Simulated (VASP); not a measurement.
Here is a VASP 6.6.1 calculation.

Contents of INCAR:

```
PREC = Accurate
ENCUT = 520
EDIFF = 1E-6
ISMEAR = -1
SIGMA = 0.01
LREAL = F
LASPH = T
NELM = 120
ALGO = Normal
ISIF = 2
LWAVE = F
LCHARG = T
GGA = PE
LELF = T
LVHAR = T
NBANDS = 114
NELECT = 198.0
GGA_COMPAT = F
```

Contents of KPOINTS:

```
Automatic mesh
0
Gamma
  2 2 2
  0.5 0.5 0.5
```

Contents of POSCAR:

```
Sn7O16
1.0
    4.8274600300      4.8274600300      0.0000000000
   -4.8274600300      4.8274600300      0.0000000000
    0.0000000000      0.0000000000      6.4759066800
Sn O
7 16
Direct
   -0.0000934100      0.5003344500      0.2616209300
    0.5005736400      0.0002447000      0.2454827100
    0.0003721500      0.0003851800     -0.0005402300
    0.5003658000      0.5003317600     -0.0005865000
    0.0008569700      0.5003368900      0.7372180600
    0.5001636900      0.0004674700      0.7534156400
    0.0003771600      0.0002875800      0.4994879400
    0.0058683500      0.8098220200      0.2501410900
    0.5095213100      0.2911798100      0.2284012000
   -0.0049705200      0.1907370000      0.2498709000
    0.4916077200      0.7088738500      0.2289659000
    0.2935908900      0.0096290600     -0.0004893600
    0.8149201000      0.5065463700     -0.0001995100
    0.1857899900      0.4940459000     -0.0008758800
    0.7071786800     -0.0088849400     -0.0007000500
    0.0057301700      0.8098938000      0.7491574400
    0.5091293700      0.2918260700      0.7697750500
   -0.0051381400      0.1908803300      0.7487538300
    0.4912611100      0.7095093200      0.7704417100
    0.3028153700      0.0053861700      0.4993098100
    0.8072083100      0.5079901100      0.4999355800
    0.1935447900      0.4927994700      0.4988629900
    0.6979667500     -0.0047352800      0.4995951700
```

Potentials or basis: VASP PAW PBE potentials, release 64 (Sn_d, O).

Launch:

```bash
$ cat potpaw_PBE.64/Sn_d/POTCAR potpaw_PBE.64/O/POTCAR > POTCAR
$ mpirun -np 1 vasp_std > vasp.out
```

Question: Predict the largest force.

Answer: 0.116 eV/Å.

Forces in eV/Å, atoms in the order of the input:
```
Sn   0.009  0.004 -0.036
Sn   0.019 -0.029  0.019
Sn   0.002  0.000  0.004
Sn   0.000  0.001 -0.002
Sn  -0.013 -0.007  0.038
Sn  -0.012  0.028 -0.023
Sn   0.000  0.000 -0.002
O    0.006 -0.021 -0.027
O   -0.051  0.019  0.035
O   -0.024  0.023  0.001
O    0.018  0.015  0.026
O    0.022 -0.020  0.002
O    0.003 -0.006 -0.033
O   -0.001  0.009  0.026
O   -0.025  0.017  0.003
O    0.021 -0.019 -0.005
O   -0.022 -0.012 -0.022
O   -0.004  0.020  0.023
O    0.050 -0.020 -0.034
O    0.010 -0.011  0.006
O   -0.079 -0.082 -0.007
O    0.081  0.082  0.013
O   -0.013  0.009 -0.007
```

Caveat: the cell carries a net charge on a neutralising background, which shifts energy and pressure.

The PBE single point behind this (23 atoms in its input) took 3.5 min of wall time on one MPI rank of virtual AMD Turin. The host was shared with other jobs, which can slow a run.
